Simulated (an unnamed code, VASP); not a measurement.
**B in VASP and in the unnamed code**

INCAR

```
SYSTEM = B
PREC = Accurate
ENCUT = 600
EDIFF = 1E-7
ISMEAR = -1
SIGMA = 0.1
LREAL = .False.
LASPH = .True.
NELM = 100
ALGO = Normal
ISIF = 3
LWAVE = .False.
LCHARG = .False.
GGA = PS
IBRION = 2
NSW = 80
EDIFFG = -0.01
```

The input KPOINTS:

```
regular mesh
0
Gamma
  17 17 9
  0 0 0
```

Contents of POSCAR:

```
B
1.0
    2.1005919712      0.0000000000      0.0000000000
   -1.0502959856      1.8191660100      0.0000000000
    0.0000000000      0.0000000000      3.4302666889
B
2
Direct
    0.3333333333      0.6666666667      0.2500000000
    0.6666666667      0.3333333333      0.7500000000
```

Input for the unnamed code:

```yaml
crystal:
  lattice:
    - [2.1005919712, 0.0, 0.0]
    - [-1.0502959856, 1.81916601, 0.0]
    - [0.0, 0.0, 3.4302666889]
  atoms:
    - { symbol: B, position: [0.3333333333, 0.6666666667, 0.25] }
    - { symbol: B, position: [0.6666666667, 0.3333333333, 0.75] }
hamiltonian:
  xc: pbesol
  pseudopotentials:
    kind: paw
    paw:
      B: "pseudopotentials/B.paw"
basis:
  ecutwfc: 420
  fft_grid_basis: typed
kpoints:
  mp_grid: { grid: [17, 17, 9], shift: [0, 0, 0] }
magnetization:
  spin_polarized: false
scf:
  occupations: { method: fermi_dirac, width: 0.1 }
relax:
  max_steps: 60
  f_tol: 0.01
  cell: {}
```

Alike in both runs: task relaxation of cell and atoms; functional PBEsol; k mesh 17 × 17 × 9; occupations fermi-dirac, width 0.1 eV; no spin polarisation.

|  | VASP | unnamed code |
| --- | --- | --- |
| version | VASP 6.6.1 | unnamed code |
| potentials or method | VASP PAW PBE potentials, release 64 (B), cutoff 600 eV | plane waves (420 eV) with PAW, scalar-relativistic |
| valence electrons in the cell | 6 | 6 |

The unnamed code gave:

| Quantity | Value |
| --- | --- |
| relaxed volume (Å³/atom) | 9.07 |
| relaxed cell length with the largest relative difference (Å) | 7.169 |

**Question.** Estimate VASP's values.

**Answer.** Relaxed volume (Å³/atom): 7.67; relaxed cell length with the largest relative difference (Å): 6.045.

VASP's potentials were made for PBE, not for PBEsol, and the unnamed code warns of the same on its side. One of these differences is far larger than is usual between the two programs; its cause wasn't traced.

Noted on VASP's run: the volume moved by over 15 %.
